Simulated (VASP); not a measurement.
# SiTe in VASP: notebook

Aim: see how the results for SiTe move with the level of theory and the settings. Levels: PBE, HF, r2SCANh, r2SCAN50. Tasks: single point.

All numbers are computed with VASP 6.6.1; they aren't measurements. Logs are shortened: lines on timing, memory, paths and dates and some standing lists are left out, and cuts for length are marked.

### 1 The cell of the first run

The typed cell holds 2 atoms: a = 3.714 Å, b = 3.714 Å, c = 4.976 Å, α = 90.00°, β = 90.00°, γ = 120.00°.

### 2 Single point, PBE (atoms moved at random)

Contents of INCAR:

```
SYSTEM = SiTe
PREC = Accurate ; ENCUT = 520
EDIFF = 1E-6 ; ISMEAR = -1
SIGMA = 0.05 ; LREAL = .FALSE.
LASPH = .TRUE. ; NELM = 80
ALGO = Normal ; ISIF = 2
LWAVE = .FALSE. ; LCHARG = .FALSE.
GGA = PE ; NBANDS = 12
```

Contents of KPOINTS:

```
regular mesh
0
G
  8 8 6
  0 0 0
```

Contents of POSCAR:

```
SiTe
1.0
    3.7143358800      0.0000000000      0.0000000000
   -1.8571679400      3.2167092300      0.0000000000
    0.0000000000      0.0000000000      4.9763725600
Si Te
1 1
Direct
   -0.0079810000     -0.0077000000      0.5027130000
    0.0003310000     -0.0120580000      0.0024140000
```

Potentials or basis: VASP PAW PBE potentials, release 64 (Si, Te).

On the command line:

```
$ cat potpaw_PBE.64/Si/POTCAR potpaw_PBE.64/Te/POTCAR > POTCAR
$ mpirun -np 1 vasp_std > vasp.out
```

OUTCAR:

```text
SYSTEM = SiTe
   PREC = Accurate
   ENCUT = 520
   EDIFF = 1E-6
   ISMEAR = -1
   LREAL = .FALSE.
   LASPH = .TRUE.
   NELM = 80
   ISIF = 2
   GGA = PE

 ion  position               nearest neighbor table
   1  0.992  0.992  0.503-   2 2.49   2 2.49
   2  0.000  0.988  0.002-   1 2.49   1 2.49

  LATTYP: Found a hexagonal cell.
 ALAT       =     3.7143358800
 C/A-ratio  =     1.3397745171

  Lattice vectors:

 A1 = (   3.7143358800,   0.0000000000,   0.0000000000)
 A2 = (  -1.8571679400,   3.2167092300,   0.0000000000)
 A3 = (   0.0000000000,   0.0000000000,   4.9763725600)

Analysis of symmetry for initial positions (statically):
=====================================================================
 Subroutine PRICEL returns:
 Original cell was already a primitive cell.

 Routine SETGRP: Setting up the symmetry group for a
 hexagonal supercell.

 Subroutine GETGRP returns: Found  1 space group operations
 (whereof  1 operations were pure point group operations)
 out of a pool of 24 trial point group operations.

The static configuration has the point symmetry C_1 .

Analysis of symmetry for dynamics (positions and initial velocities):
=====================================================================
 Subroutine PRICEL returns:
 Original cell was already a primitive cell.

 Routine SETGRP: Setting up the symmetry group for a
 hexagonal supercell.

 Subroutine GETGRP returns: Found  1 space group operations
 (whereof  1 operations were pure point group operations)
 out of a pool of 24 trial point group operations.

The dynamic configuration has the point symmetry C_1 .

 Subroutine INISYM returns: Found  1 space group operations
 (whereof  1 operations are pure point group operations),
 and found     1 'primitive' translations

----------------------------------------------------------------------------------------

                                     Primitive cell

  volume of cell :      59.4574

  direct lattice vectors                    reciprocal lattice vectors
     3.714335880  0.000000000  0.000000000     0.269227133  0.155438358  0.000000000
    -1.857167940  3.216709230  0.000000000     0.000000000  0.310876715  0.000000000
     0.000000000  0.000000000  4.976372560     0.000000000  0.000000000  0.200949585

  length of vectors
     3.714335880  3.714335880  4.976372560     0.310876715  0.310876715  0.200949585

  position of ions in fractional coordinates (direct lattice)
     0.992019000  0.992300000  0.502713000
     0.000331000  0.987942000  0.002414000

  ion indices of the primitive-cell ions
   primitive index   ion index
                 1           1
                 2           2

----------------------------------------------------------------------------------------

 KPOINTS: regular mesh

Automatic generation of k-mesh.
 Grid dimensions read from file:
 generate k-points for:    8    8    6

 Generating k-lattice:

  Cartesian coordinates                     Fractional coordinates (reciprocal lattice)
     0.033653392  0.019429795  0.000000000     0.125000000  0.000000000  0.000000000
     0.000000000  0.038859589  0.000000000     0.000000000  0.125000000  0.000000000
     0.000000000  0.000000000  0.033491597     0.000000000  0.000000000  0.166666667

  Length of vectors
     0.038859589  0.038859589  0.033491597

  Shift w.r.t. Gamma in fractional coordinates (k-lattice)
     0.000000000  0.000000000  0.000000000

 Subroutine IBZKPT returns following result:
 ===========================================

 Found    196 irreducible k-points:

 Following reciprocal coordinates:
            Coordinates               Weight
  0.000000  0.000000  0.000000      1.000000
  0.125000  0.000000  0.000000      2.000000
  0.000000  0.125000  0.000000      2.000000
 -0.125000  0.125000  0.000000      2.000000
  0.250000  0.000000  0.000000      2.000000
  0.000000  0.250000  0.000000      2.000000
[... 16 lines left out ...]
  0.375000  0.125000  0.000000      2.000000
 -0.125000  0.500000  0.000000      2.000000
 [... further k-points ...]
   k-points           NKPTS =    196   k-points in BZ     NKDIM =    196   number of bands    NBANDS=     12
   number of dos      NEDOS =    301   number of ions     NIONS =      2
   total plane-waves  NPLWV =  31360
   dimension x,y,z NGX =    28 NGY =   28 NGZ =   40
   dimension x,y,z NGXF=    56 NGYF=   56 NGZF=   80
   ions per type =               1   1
   NGX,Y,Z   is equivalent  to a cutoff of  12.53, 12.53, 13.36 a.u.
   NGXF,Y,Z  is equivalent  to a cutoff of  25.06, 25.06, 26.73 a.u.
 SYSTEM =  SiTe
   PREC   = accura    normal or accurate (medium, high low for compatibility)
   ISTART =      0    job   : 0-new  1-cont  2-samecut
   ICHARG =      2    charge: 1-file 2-atom 10-const
   ISPIN  =      1    spin polarized calculation?
   LNONCOLLINEAR =      F non collinear calculations
   LSORBIT =      F    spin-orbit coupling
   LASPH  =      T    aspherical Exc in radial PAW
   ENCUT  =  520.0 eV  38.22 Ry    6.18 a.u.   6.91  6.91  9.25*2*pi/ulx,y,z
   NELM   =     80;   NELMIN=  2; NELMDL= -5     # of ELM steps
   EDIFF  = 0.1E-05   stopping-criterion for ELM
   LREAL  =      F    real-space projection
   EDIFFG = 0.1E-04   stopping-criterion for IOM
   NSW    =      0    number of steps for IOM
   IBRION =     -1    ionic relax: 0-MD 1-quasi-New 2-CG
   NFREE  =      0    steps in history (QN), initial steepest desc. (CG)
   ISIF   =      2    stress and relaxation
   ISYM   =      2    0-nonsym 1-usesym 2-fastsym
   POTIM  = 0.5000    time-step for ionic-motion
   TEBEG  =    0.0;   TEEND  =   0.0 temperature during run
   PSTRESS=    0.0 pullay stress
   NELECT =      10.0000    total number of electrons
   NUPDOWN=      -1.0000    fix difference up-down
   EMIN   =  10.00;   EMAX   =-10.00  energy-range for DOS
   EFERMI =   0.00;   METHOD = LEGACY
   ISMEAR =    -1;   SIGMA  =   0.05  broadening in eV -4-tet -1-fermi 0-gaus
   EFERMI_NEDOS =   21; number of points for ismear=-14 and -15
   IALGO  =     38    algorithm
   IMIX   =      4    mixing-type and parameters
     AMIX     =   0.40;   BMIX     =  1.00
     AMIX_MAG =   1.60;   BMIX_MAG =  1.00
  volume/ion in A,a.u.               =      29.73       200.62
  Fermi-wavevector in a.u.,A,eV,Ry     =   0.903662  1.707674 11.110595  0.816606
  Thomas-Fermi vector in A             =   2.027015
   LORBIT       =      0    0 simple, 1 ext, 2 COOP (PROOUT), +10 PAW based schemes
   GGA     = PE    functional components
   LHFCALC =     F    Hartree Fock is set to
   AEXX    =    0.0000 exact exchange contribution
   IVDW    =     0    specifies the selected vdW correction
   LEPSILON=     F    determine dielectric tensor
   LRPA    =     F    only Hartree local field effects (RPA)
 non-spin polarized calculation
  energy-cutoff  :      520.00
  volume of cell :       59.46
 maximum number of plane-waves:      1622
   NGX = 13   NGY = 13   NGZ = 19

 number of electron      10.0000000 magnetization

 Free energy of the ion-electron system (eV)
  ---------------------------------------------------
  ext. energy  EPLUGINS =         0.00000000
  ---------------------------------------------------
  free energy    TOTEN  =        -6.45696037 eV

  energy without entropy =       -6.43549253  energy(sigma->0) =       -6.44622645

 E-fermi :   4.8010     XC(G=0):  -8.9579

 val. band max:        4.7984264796   @ k =  -0.2500  -0.3750   0.1667
 cond. band min:       4.8032543696   @ k =  -0.1250   0.1250   0.0000
 fundamental gap:      0.0048278900
 Fermi energy:         4.8009680658

 k-point     1 :       0.0000    0.0000    0.0000
  band No.  band energies     occupation
      1      -7.9432      2.00000
      2      -1.0327      2.00000
      3      -0.8335      2.00000
      4       5.0364      0.01787
      5       5.0370      0.01765
      6       9.2908      0.00000
      7       9.5114      0.00000
      8       9.6004      0.00000
      9      12.4383      0.00000
     10      12.4397      0.00000
     11      13.9464      0.00000
     12      13.9644      0.00000

 k-point     2 :       0.1250    0.0000    0.0000
  band No.  band energies     occupation
      1      -7.8071      2.00000
      2      -0.8710      2.00000
      3      -0.7249      2.00000
      4       3.9387      2.00000
      5       4.8037      0.97272
      6       8.6904      0.00000
      7       9.2867      0.00000
      8      10.2673      0.00000
      9      11.8255      0.00000
     10      12.0237      0.00000
     11      13.0671      0.00000
     12      13.6757      0.00000

 k-point     3 :       0.0000    0.1250    0.0000
  band No.  band energies     occupation
      1      -7.8072      2.00000
      2      -0.8709      2.00000
      3      -0.7250      2.00000
      4       3.9387      2.00000
      5       4.8039      0.97031
      6       8.6923      0.00000
      7       9.2796      0.00000
      8      10.2739      0.00000
      9      11.8241      0.00000
     10      12.0255      0.00000
     11      13.0673      0.00000
     12      13.6714      0.00000

 k-point     4 :      -0.1250    0.1250    0.0000
  band No.  band energies     occupation
      1      -7.8071      2.00000
      2      -0.8710      2.00000
      3      -0.7249      2.00000
      4       3.9389      2.00000
      5       4.8033      0.97714
      6       8.6869      0.00000
      7       9.2999      0.00000
      8      10.2550      0.00000
      9      11.8280      0.00000
     10      12.0203      0.00000
     11      13.0668      0.00000
     12      13.6837      0.00000

 k-point     5 :       0.2500    0.0000    0.0000
  band No.  band energies     occupation
      1      -7.4407      2.00000
      2      -0.4415      2.00000
      3      -0.4187      2.00000
      4       2.1269      2.00000
      5       4.3248      1.99985
      6       7.0765      0.00000
      7       8.8527      0.00000
      8       9.7841      0.00000
      9      10.2234      0.00000
     10      13.1546      0.00000
     11      13.4550      0.00000
     12      14.7135      0.00000
[... 228 lines left out ...]
      1      -7.1419      2.00000
      2      -0.2197      2.00000
      3      -0.0261      2.00000
      4       1.3239      2.00000
      5       3.4804      2.00000
      6       6.2813      0.00000
      7       8.0991      0.00000
      8       9.5003      0.00000
      9      10.4665      0.00000
     10      12.0516      0.00000
     11      13.3162      0.00000
     12      15.4320      0.00000

 k-point    22 :       0.3750   -0.1250    0.0000
  band No.  band energies     occupation
      1      -7.1418      2.00000
      2      -0.2196      2.00000
      3      -0.0276      2.00000
      4       1.3254      2.00000
      5       3.4803      2.00000
      6       6.2806      0.00000
      7       8.1011      0.00000
      8       9.4969      0.00000
      9      10.4653      0.00000
     10      12.0565      0.00000
     11      13.3153      0.00000
     12      15.4320      0.00000

 k-point    23 :       0.3750    0.1250    0.0000
  band No.  band energies     occupation
      1      -6.7921      2.00000
      2       0.0260      2.00000
      3       0.3355      2.00000
      4       0.5469      2.00000
      5       3.0601      2.00000
      6       5.2445      0.00028
      7       7.7261      0.00000
      8       8.7185      0.00000
      9      10.0501      0.00000
     10      11.5734      0.00000
     11      15.1097      0.00000
     12      15.8079      0.00000

 k-point    24 :      -0.1250    0.5000    0.0000
  band No.  band energies     occupation
      1      -6.7921      2.00000
      2       0.0260      2.00000
      3       0.3408      2.00000
      4       0.5412      2.00000
      5       3.0606      2.00000
      6       5.2448      0.00028
      7       7.7241      0.00000
      8       8.7193      0.00000
      9      10.0524      0.00000
     10      11.5725      0.00000
     11      15.1092      0.00000
     12      15.8030      0.00000

 [... further k-points ...]

------------------------ aborting loop because EDIFF is reached ----------------------------------------

  FORCE on cell =-STRESS in cart. coord.  units (eV):
  Direction    XX          YY          ZZ          XY          YZ          ZX
  --------------------------------------------------------------------------------------
  -------------------------------------------------------------------------------------
  Total       -0.8900346     -0.8904827      2.8589426     -0.0002123     -0.0001782      0.0004746
  in kB      -23.9834466    -23.9955227     77.0389131     -0.0057218     -0.0048026      0.0127896
  external PRESSURE =       9.6866479 kB  Pullay stress =       0.0000000 kB

 VOLUME and BASIS-vectors are now :
 -----------------------------------------------------------------------------
  energy-cutoff  :      520.00
  volume of cell :       59.46
      direct lattice vectors                 reciprocal lattice vectors
     3.714335880  0.000000000  0.000000000     0.269227133  0.155438358  0.000000000
    -1.857167940  3.216709230  0.000000000     0.000000000  0.310876715  0.000000000
     0.000000000  0.000000000  4.976372560     0.000000000  0.000000000  0.200949585

 POSITION                                       TOTAL-FORCE (eV/Angst)
 -----------------------------------------------------------------------------------
      1.84182      3.19194      2.50169        -0.059976      0.021586     -0.014856
     -1.83354      3.17792      0.01201         0.059976     -0.021586      0.014856
 -----------------------------------------------------------------------------------
    total drift:                                0.000035     -0.000054      0.000018

  FREE ENERGIE OF THE ION-ELECTRON SYSTEM (eV)
  ---------------------------------------------------
  free  energy   TOTEN  =        -6.4569603743 eV

  energy  without entropy=       -6.4354925309  energy(sigma->0) =       -6.44622645
```

It took 1.7 min on 1 thread of Intel Xeon Platinum 8488C (Sapphire Rapids), shared host; peak memory 0.28 GiB.

What came out:

| Property | Result |
| --- | --- |
| Free energy | -6.4570 eV |
| Pressure | 1.0 GPa |
| Largest force | 0.065 eV/Å |
| Band gap on the k mesh | zero (bands 5 and 6 overlap by 1.69 eV) |

Forces in eV/Å, atoms in the order of the input:
```
Si  -0.060  0.022 -0.015
Te   0.060 -0.022  0.015
```

Stress tensor (GPa, compression positive):
```
-2.40  0.00  0.00
 0.00 -2.40  0.00
 0.00  0.00  7.70
```

Caveat: the cell differs from its parent crystal (atoms moved at random); spin-orbit coupling is left out, which moves the levels of the heavy elements.

### 3 Single point, HF

Contents of POSCAR:

```
SiTe
1.0
    3.7143358800      0.0000000000      0.0000000000
   -1.8571679400      3.2167092300      0.0000000000
    0.0000000000      0.0000000000      4.9763725600
Si Te
1 1
Direct
    0.0000000000      0.0000000000      0.5000000000
    0.0000000000      0.0000000000      0.0000000000
```

Contents of INCAR.step1:

```
SYSTEM = SiTe
ALGO = Normal
EDIFF = 1E-5
ENCUT = 400
GGA = PE
GGA_COMPAT = .False.
ISIF = 2
ISMEAR = -1
LASPH = .True.
LCHARG = .False.
LREAL = .False.
LWAVE = .True.
NBANDS = 12
NELM = 120
PREC = Accurate
SIGMA = 0.05
```

Contents of INCAR.step2:

```
SYSTEM = SiTe
AEXX = 1.0
AGGAC = 0.0
ALDAC = 0.0
ALGO = Normal
EDIFF = 1E-6
ENCUT = 400
GGA = PE
GGA_COMPAT = .False.
ISIF = 2
ISMEAR = -1
ISTART = 1
LASPH = .True.
LCHARG = .False.
LHFCALC = .True.
LREAL = .False.
LWAVE = .False.
NBANDS = 12
NELM = 120
PREC = Accurate
PRECFOCK = Normal
SIGMA = 0.05
```

Contents of KPOINTS:

```
k-points
0
Gamma
  4 4 3
  0 0 0
```

Potentials or basis: VASP PAW PBE potentials, release 64 (Si, Te).

On the command line:

```
$ cat potpaw_PBE.64/Si/POTCAR potpaw_PBE.64/Te/POTCAR > POTCAR
$ cp INCAR.step1 INCAR
$ mpirun -np 1 vasp_std > vasp.out
$ cp INCAR.step2 INCAR
$ mpirun -np 1 vasp_std > vasp.out
```

Wall time 2.9 min (1 thread of AMD EPYC 7R13 (Zen 3), shared host); peak memory 0.12 GiB.

It converged, with:

```yaml
Free_energy: -15.5588 eV
Pressure: 2.0 GPa
Band_gap_on_the_k_mesh: zero (bands 5 and 6 overlap by 3.50 eV)
```

Stress tensor (GPa, compression positive):
```
1.46 0.00 0.00
0.00 1.46 0.00
0.00 0.00 3.18
```

Levels at points of the mesh, in eV from the Fermi level:
```tsv
k point	band 1	band 2	band 3	band 4	band 5	band 6	band 7	band 8	band 9	band 10
(0.00, 0.00, 0.00)	-19.55	-10.60	-10.11	1.59	1.59	7.82	9.66	9.66	12.08	12.08
(0.50, 0.00, 0.00)	-17.79	-8.95	-8.93	-7.67	-3.58	2.26	7.46	7.60	7.93	12.74
```

Caveat: the k points lie up to 0.49 Å⁻¹ apart, too coarse for converged energies and pressures of a metal; the PAW data sets were made with another functional, which shifts forces and pressure a little; spin-orbit coupling is left out, which moves the levels of the heavy elements.

### 4 Single point, r2SCANh

POSCAR is that of step 3.

Contents of INCAR.step1:

```
SYSTEM = SiTe
PREC = Accurate
ENCUT = 440
EDIFF = 1E-5
ISMEAR = -1
SIGMA = 0.05
LREAL = .FALSE.
LASPH = .TRUE.
NELM = 120
ALGO = Normal
ISIF = 2
LWAVE = .TRUE.
GGA = PE
NBANDS = 12
GGA_COMPAT = .FALSE.
```

Contents of INCAR.step2:

```
SYSTEM = SiTe
PREC = Accurate
ENCUT = 440
EDIFF = 1E-6
ISMEAR = -1
SIGMA = 0.05
LREAL = .FALSE.
LASPH = .TRUE.
NELM = 120
ALGO = Normal
ISIF = 2
LWAVE = .FALSE.
LCHARG = .TRUE.
METAGGA = R2SCAN
LHFCALC = .TRUE.
AEXX = 0.1
LMIXTAU = .TRUE.
PRECFOCK = Normal
LELF = .TRUE.
LVHAR = .TRUE.
ISTART = 1
NBANDS = 12
GGA_COMPAT = .FALSE.
```

Contents of KPOINTS:

```
Automatic mesh
0
G
  4 4 3
  0 0 0
```

On the command line:

```
$ cat potpaw_PBE.64/Si/POTCAR potpaw_PBE.64/Te/POTCAR > POTCAR
$ cp INCAR.step1 INCAR
$ mpirun -np 1 vasp_std > vasp.out
$ cp INCAR.step2 INCAR
$ mpirun -np 1 vasp_std > vasp.out
```

It took 2.8 min on 1 thread of AMD EPYC 7R13 (Zen 3), shared host; peak memory 0.15 GiB.

It converged, with:

```yaml
Free_energy: -30.0308 eV
Pressure: 1.1 GPa
Band_gap_on_the_k_mesh: zero (bands 5 and 6 overlap by 0.85 eV)
```

Stress tensor (GPa, compression positive):
```
-1.31  0.00  0.00
 0.00 -1.31  0.00
 0.00  0.00  5.96
```

Levels at points of the mesh, in eV from the Fermi level:
| k point | band 3 | band 4 | band 5 | band 6 | band 7 | band 8 |
| --- | --- | --- | --- | --- | --- | --- |
| (0.00, 0.00, 0.00) | -6.48 | 0.17 | 0.17 | 5.22 | 5.27 | 5.27 |
| (0.50, 0.00, 0.00) | -5.50 | -4.83 | -1.53 | 0.09 | 3.97 | 4.13 |

Caveat: the k points lie up to 0.49 Å⁻¹ apart, too coarse for converged energies and pressures of a metal; the PAW data sets were made with another functional, which shifts forces and pressure a little; spin-orbit coupling is left out, which moves the levels of the heavy elements.

[end of part 1 of 2]
